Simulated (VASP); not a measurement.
Input of a VASP 6.6.1 run:

INCAR

```
SYSTEM = Si21H8F2
ALGO = Normal ; EDIFF = 1E-6
ENCUT = 520 ; GGA = PE
GGA_COMPAT = .False. ; ISIF = 2
ISMEAR = 0 ; LASPH = .True.
LCHARG = .False. ; LREAL = Auto
LWAVE = .False. ; NBANDS = 74
NELM = 120 ; NELMDL = -8
PREC = Accurate ; SIGMA = 0.05
```

The input KPOINTS:

```
k-points
0
Gamma
  2 2 1
  0 0 0
```

Contents of POSCAR:

```
Si21H8F2
1.0
    7.6791800000      0.0000000000      0.0000000000
    0.0000000000      7.6791800000      0.0000000000
    0.0000000000      0.0000000000     18.2555000000
H Si F
8 21 2
Direct
    0.4093920184      0.0000000000      0.0547780121
    0.0906079816      0.0000000000      0.0547780121
    0.9093920184      0.0000000000      0.0547780121
    0.5906079816      0.0000000000      0.0547780121
    0.4093920184      0.5000000000      0.0547780121
    0.0906079816      0.5000000000      0.0547780121
    0.9093920184      0.5000000000      0.0547780121
    0.5906079816      0.5000000000      0.0547780121
    0.2500000000      0.0000000000      0.1021883816
    0.7500000000      0.0000000000      0.1021883816
    0.2500000000      0.5000000000      0.1021883816
    0.7500000000      0.5000000000      0.1021883816
    0.2491143586      0.2502845356      0.1726926132
    0.7622796965      0.2490855794      0.1734694750
    0.2449966012      0.7512339859      0.1794941251
    0.7512514357      0.7500888116      0.1788328997
    0.0085889379      0.2607784946      0.2528356934
    0.5047230303      0.2389828081      0.2386688395
   -0.0036859404      0.7538881756      0.2601683328
    0.4984965843      0.7524227847      0.2524885651
   -0.0277705432      0.0136812785      0.3325618581
    0.5120730338      0.0093026860      0.3247802032
   -0.0070796622      0.4991848088      0.3376737422
    0.4998816280      0.4819660432      0.3114761031
    0.2444971989      0.1131038731      0.3650189806
    0.7344793324      0.0815717303      0.4125925338
    0.2657947854      0.4159015676      0.3920305114
    0.7249021380      0.3982518967      0.3931952562
    0.5009705463      0.5043951307      0.4732373257
    0.4901074073      0.7154416227      0.4713555367
    0.4946766452      0.4564889741      0.5591048177
```

Potentials or basis: VASP PAW PBE potentials, release 64 (H, Si, F).

The run is started by

```bash
$ cat potpaw_PBE.64/H/POTCAR potpaw_PBE.64/Si/POTCAR potpaw_PBE.64/F/POTCAR > POTCAR
$ mpirun -np 1 vasp_std > vasp.out
```

Question: What does it give for the band gap on the k mesh?

Answer: 0.38 eV (least direct gap 0.69 eV).

Question: What does it give for the largest force?

Answer: 0.672 eV/Å.

Forces on the atoms (eV/Å):
```
H   -0.624 -0.057  0.058
H    0.643 -0.106 -0.071
H   -0.649 -0.150 -0.086
H    0.607  0.009  0.077
H   -0.621  0.129  0.017
H    0.641  0.077 -0.022
H   -0.653  0.114 -0.050
H    0.604 -0.005  0.054
Si  -0.441 -0.250 -0.062
Si   0.456 -0.257 -0.071
Si  -0.161  0.323 -0.014
Si   0.267  0.202  0.035
Si   0.009 -0.001  0.000
Si   0.002 -0.001  0.001
Si  -0.002  0.000  0.006
Si  -0.008  0.000  0.002
Si   0.007 -0.001  0.002
Si   0.006  0.014  0.002
Si  -0.004  0.007  0.006
Si  -0.001  0.006  0.011
Si  -0.022  0.009  0.009
Si   0.004  0.018  0.001
Si  -0.007  0.004  0.006
Si  -0.001  0.005  0.005
Si  -0.014  0.001 -0.023
Si  -0.010 -0.019  0.045
Si   0.002  0.003  0.000
Si  -0.006 -0.011  0.008
Si   0.013 -0.160 -0.183
F   -0.020  0.184  0.029
F   -0.014 -0.089  0.211
```

Caveat: there is no dipole correction, which matters where the two faces differ.

The PBE single point behind this (31 atoms in its input) took 24 min of wall time on one MPI rank of virtual AMD Turin. The host was shared with other jobs.
